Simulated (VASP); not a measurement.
# Hf4Te (R-3m) in VASP: single point with PBE

Aim: the single point of Hf4Te with PBE.

All numbers are computed with VASP 6.6.1; they aren't measurements. Logs are shortened: lines on timing, memory, paths and dates and some standing lists are left out, and cuts for length are marked.

## Step 1: The cell of the first run

It takes space group R-3m (No. 166, trigonal). Conventional cell: a = 9.239 Å, b = 9.239 Å, c = 5.566 Å, α = 90.00°, β = 90.00°, γ = 120.00°. Hf (site symmetry 2/m) has 6 Hf at 2.82 to 3.25 Å and 2 Te at 3.25 Å within 3.7 Å. Hf (site symmetry -3m) has 2 Te at 2.78 to 2.79 Å and 6 Hf at 2.82 Å within 3.7 Å. Te (site symmetry -3m) has 8 Hf at 2.78 to 3.25 Å within 3.7 Å.

The cell was generated, and may not be a known phase.

## Step 2: Single point, PBE

INCAR

```
ALGO     = Normal         # electronic algorithm
EDIFF    = 1E-6           # SCF threshold, eV
ENCUT    = 500            # plane-wave cutoff, eV
GGA      = PE             # functional
GGA_COMPAT= False        
ISIF     = 2              # what is computed and relaxed
ISMEAR   = 0              # smearing method
LASPH    = True           # aspherical terms in the spheres
LCHARG   = False          # write CHGCAR
LREAL    = False          # projectors in reciprocal space
LWAVE    = False          # write WAVECAR
NBANDS   = 57             # bands
NELM     = 120            # most SCF steps
PREC     = Accurate       # precision mode
SIGMA    = 0.2            # smearing width, eV
```

KPOINTS

```
k-points
0
Gamma
  3 3 3
```

POSCAR

```
Hf4Te
1.0
    4.6196959101      2.6671826760      3.7107187958
   -4.6196959101      2.6671826760      3.7107187958
    0.0000000000     -5.3343653559      3.7107187929
Hf Te
8 2
Direct
    0.0000000000      0.0000000000      0.5000000000
    0.5000000000      0.0000000000      0.0000000000
    0.0000000000      0.5000000000      0.0000000000
    0.7498236464      0.7498236464      0.7498236464
    0.2501763536      0.2501763536      0.2501763536
    0.5000000000      0.5000000000      0.0000000000
    0.0000000000      0.5000000000      0.5000000000
    0.5000000000      0.0000000000      0.5000000000
    0.5000000000      0.5000000000      0.5000000000
    0.0000000000      0.0000000000      0.0000000000
```

Potentials or basis: VASP PAW PBE potentials, release 64 (Hf_pv, Te).

On the command line:

```
> cat potpaw_PBE.64/Hf_pv/POTCAR potpaw_PBE.64/Te/POTCAR > POTCAR
> mpirun -np 1 vasp_std > vasp.out
```

OUTCAR:

```text
EDIFF = 1E-6
   ENCUT = 500
   GGA = PE
   ISIF = 2
   ISMEAR = 0
   LASPH = True
   LREAL = False
   NELM = 120
   PREC = Accurate

 ion  position               nearest neighbor table
   1  0.000  0.000  0.500-   4 2.82   5 2.82  10 3.25  10 3.25   7 3.25   8 3.25   7 3.25   8 3.25

   2  0.500  0.000  0.000-   4 2.82   5 2.82   8 3.25   8 3.25  10 3.25   6 3.25   6 3.25  10 3.25

   3  0.000  0.500  0.000-   4 2.82   5 2.82   7 3.25   7 3.25  10 3.25   6 3.25  10 3.25   6 3.25
[... 11 lines left out ...]
   9  0.500  0.500  0.500-   4 2.78   5 2.78   6 3.25   6 3.25   8 3.25   7 3.25   8 3.25   7 3.25

  10  0.000  0.000  0.000-   4 2.79   5 2.79   1 3.25   1 3.25   3 3.25   2 3.25   3 3.25   2 3.25

  LATTYP: Found a trigonal (rhomboedric) cell.
 ALAT       =     6.4980679983
 COS(alpha) =    -0.0108536202

  Lattice vectors:

 A1 = (   4.6196959101,   2.6671826760,   3.7107187958)
 A2 = (  -4.6196959101,   2.6671826760,   3.7107187958)
 A3 = (   0.0000000000,  -5.3343653559,   3.7107187929)

Analysis of symmetry for initial positions (statically):
=====================================================================
 Subroutine PRICEL returns:
 Original cell was already a primitive cell.

 Routine SETGRP: Setting up the symmetry group for a
 trigonal (rhombohedral) supercell.

 Subroutine GETGRP returns: Found 12 space group operations
 (whereof 12 operations were pure point group operations)
 out of a pool of 12 trial point group operations.

The static configuration has the point symmetry D_3d.

Analysis of symmetry for dynamics (positions and initial velocities):
=====================================================================
 Subroutine PRICEL returns:
 Original cell was already a primitive cell.

 Routine SETGRP: Setting up the symmetry group for a
 trigonal (rhombohedral) supercell.

 Subroutine GETGRP returns: Found 12 space group operations
 (whereof 12 operations were pure point group operations)
 out of a pool of 12 trial point group operations.

The dynamic configuration has the point symmetry D_3d.

 Subroutine INISYM returns: Found 12 space group operations
 (whereof 12 operations are pure point group operations),
 and found     1 'primitive' translations

[... 96 lines left out ...]
   NFREE  =      0    steps in history (QN), initial steepest desc. (CG)
   ISIF   =      2    stress and relaxation
   ISYM   =      2    0-nonsym 1-usesym 2-fastsym
   POTIM  = 0.5000    time-step for ionic-motion
   TEBEG  =    0.0;   TEEND  =   0.0 temperature during run
   PSTRESS=    0.0 pullay stress
   NELECT =      92.0000    total number of electrons
   NUPDOWN=      -1.0000    fix difference up-down
   EMIN   =  10.00;   EMAX   =-10.00  energy-range for DOS
   EFERMI =   0.00;   METHOD = LEGACY
   ISMEAR =     0;   SIGMA  =   0.20  broadening in eV -4-tet -1-fermi 0-gaus
   EFERMI_NEDOS =   21; number of points for ismear=-14 and -15
   IALGO  =     38    algorithm
   IMIX   =      4    mixing-type and parameters
     AMIX     =   0.40;   BMIX     =  1.00
     AMIX_MAG =   1.60;   BMIX_MAG =  1.00
  volume/ion in A,a.u.               =      27.43       185.13
  Fermi-wavevector in a.u.,A,eV,Ry     =   1.137398  2.149370 17.601493  1.293673
  Thomas-Fermi vector in A             =   2.274103
   LORBIT       =      0    0 simple, 1 ext, 2 COOP (PROOUT), +10 PAW based schemes
   GGA     = PE    functional components
   LHFCALC =     F    Hartree Fock is set to
   AEXX    =    0.0000 exact exchange contribution
   IVDW    =     0    specifies the selected vdW correction
   LEPSILON=     F    determine dielectric tensor
   LRPA    =     F    only Hartree local field effects (RPA)
 non-spin polarized calculation
 Gauss-broadening in eV      SIGMA  =   0.20
  energy-cutoff  :      500.00
  volume of cell :      274.33
 maximum number of plane-waves:      6977
   NGX = 23   NGY = 23   NGZ = 23

 number of electron      92.0000035 magnetization

 Free energy of the ion-electron system (eV)
  ---------------------------------------------------
  ext. energy  EPLUGINS =         0.00000000
  ---------------------------------------------------
  free energy    TOTEN  =       -78.39225028 eV

  energy without entropy =      -78.09625244  energy(sigma->0) =      -78.24425136

 E-fermi :   4.5236     XC(G=0): -10.1317

 val. band max:        4.5097106358   @ k =   0.3333   0.3333   0.0000
 cond. band min:       4.5315383604   @ k =   0.3333   0.3333   0.3333
 fundamental gap:      0.0218277246
 Fermi energy:         4.5235582402

 k-point     1 :       0.0000    0.0000    0.0000
  band No.  band energies     occupation
      1     -26.8145      2.00000
      2     -26.8145      2.00000
      3     -26.7426      2.00000
      4     -26.7252      2.00000
      5     -26.7252      2.00000
      6     -26.7165      2.00000
[... 349 lines left out ...]
     56       6.2569      0.00000
     57       6.2884      0.00000

------------------------ aborting loop because EDIFF is reached ----------------------------------------

  FORCE on cell =-STRESS in cart. coord.  units (eV):
  Direction    XX          YY          ZZ          XY          YZ          ZX
  --------------------------------------------------------------------------------------
  -------------------------------------------------------------------------------------
  Total       -0.2656446     -0.2656446     -0.4914553      0.0000000      0.0000000      0.0000000
  in kB       -1.5514439     -1.5514439     -2.8702462      0.0000000      0.0000000      0.0000000
  external PRESSURE =      -1.9910447 kB  Pullay stress =       0.0000000 kB

 VOLUME and BASIS-vectors are now :
 -----------------------------------------------------------------------------
  energy-cutoff  :      500.00
  volume of cell :      274.33
      direct lattice vectors                 reciprocal lattice vectors
     4.619695910  2.667182676  3.710718796     0.108232232  0.062487908  0.089829856
    -4.619695910  2.667182676  3.710718796    -0.108232232  0.062487908  0.089829856
     0.000000000 -5.334365356  3.710718793     0.000000000 -0.124975817  0.089829856

 POSITION                                       TOTAL-FORCE (eV/Angst)
 -----------------------------------------------------------------------------------
      0.00000     -2.66718      1.85536        -0.000000     -0.000000     -0.000000
      2.30985      1.33359      1.85536         0.000000     -0.000000      0.000000
     -2.30985      1.33359      1.85536        -0.000000     -0.000000     -0.000000
      0.00000     -0.00000      8.34715         0.000000     -0.000000      0.018590
      0.00000     -0.00000      2.78500         0.000000      0.000000     -0.018590
      0.00000      2.66718      3.71072         0.000000     -0.000000     -0.000000
     -2.30985     -1.33359      3.71072         0.000000     -0.000000     -0.000000
      2.30985     -1.33359      3.71072         0.000000     -0.000000      0.000000
      0.00000     -0.00000      5.56608         0.000000     -0.000000     -0.000000
      0.00000      0.00000      0.00000         0.000000     -0.000000      0.000000
 -----------------------------------------------------------------------------------
    total drift:                                0.000000     -0.000000      0.000000

  FREE ENERGIE OF THE ION-ELECTRON SYSTEM (eV)
  ---------------------------------------------------
  free  energy   TOTEN  =       -78.3922502797 eV

  energy  without entropy=      -78.0962524409  energy(sigma->0) =      -78.24425136
```

OSZICAR:

```text
N       E                     dE             d eps       ncg     rms          rms(c)
DAV:   1     0.444404840988E+03    0.44440E+03   -0.47165E+04   732   0.142E+03
DAV:   2    -0.456241512064E+02   -0.49003E+03   -0.47381E+03   803   0.357E+02
DAV:   3    -0.819959446133E+02   -0.36372E+02   -0.34628E+02   912   0.590E+01
DAV:   4    -0.834703261078E+02   -0.14744E+01   -0.14020E+01   872   0.116E+01
DAV:   5    -0.835296873019E+02   -0.59361E-01   -0.58552E-01   912   0.205E+00    0.111E+02
DAV:   6    -0.795747757028E+02    0.39549E+01   -0.34154E+01   816   0.177E+01    0.481E+01
DAV:   7    -0.788354056214E+02    0.73937E+00   -0.11227E+01   767   0.972E+00    0.257E+01
DAV:   8    -0.783874188695E+02    0.44799E+00   -0.27522E+00   880   0.594E+00    0.369E+00
DAV:   9    -0.784009500563E+02   -0.13531E-01   -0.21671E-01   903   0.159E+00    0.252E+00
DAV:  10    -0.783957378316E+02    0.52122E-02   -0.79435E-02   872   0.104E+00    0.230E+00
DAV:  11    -0.783921804338E+02    0.35574E-02   -0.21516E-02   808   0.504E-01    0.192E-01
DAV:  12    -0.783922474028E+02   -0.66969E-04   -0.13360E-03   864   0.127E-01    0.184E-01
DAV:  13    -0.783922511857E+02   -0.37829E-05   -0.96179E-05   856   0.376E-02    0.456E-02
DAV:  14    -0.783922498850E+02    0.13007E-05   -0.20411E-05   824   0.165E-02    0.225E-02
DAV:  15    -0.783922502797E+02   -0.39475E-06   -0.23285E-06   616   0.569E-03
   1 F= -.78392250E+02 E0= -.78244251E+02  d E =-.295998E+00
```

stdout:

```text
POSCAR found type information on POSCAR HfTe
 POSCAR found :  2 types and      10 ions
 scaLAPACK will be used
 LDA part: xc-table for (Slater+PW92), standard interpolation
 POSCAR, INCAR and KPOINTS ok, starting setup
 FFT: planning ... GRIDC
 FFT: planning ... GRID_SOFT
 FFT: planning ... GRID
 WAVECAR not read
 entering main loop
```

Wall time 1.8 min (1 thread of Intel Xeon 8481C, shared host); peak memory 0.35 GiB.

What came out:

```
Free energy            : -78.3923 eV
Pressure               : -0.2 GPa
Largest force          : 0.019 eV/Å
Band gap on the k mesh : zero (bands 46 and 47 overlap by 0.36 eV)
```

Forces on the atoms (eV/Å):
```
Hf   0.000  0.000  0.000
Hf   0.000  0.000  0.000
Hf   0.000  0.000  0.000
Hf   0.000  0.000  0.019
Hf   0.000  0.000 -0.019
Hf   0.000  0.000  0.000
Hf   0.000  0.000  0.000
Hf   0.000  0.000  0.000
Te   0.000  0.000  0.000
Te   0.000  0.000  0.000
```

Stress tensor (GPa, compression positive):
```
-0.16  0.00  0.00
 0.00 -0.16  0.00
 0.00  0.00 -0.29
```

Caveat: spin-orbit coupling is left out, which moves the levels of the heavy elements.

The gap in the log of VASP goes by the Fermi energy; the results here count the filled bands.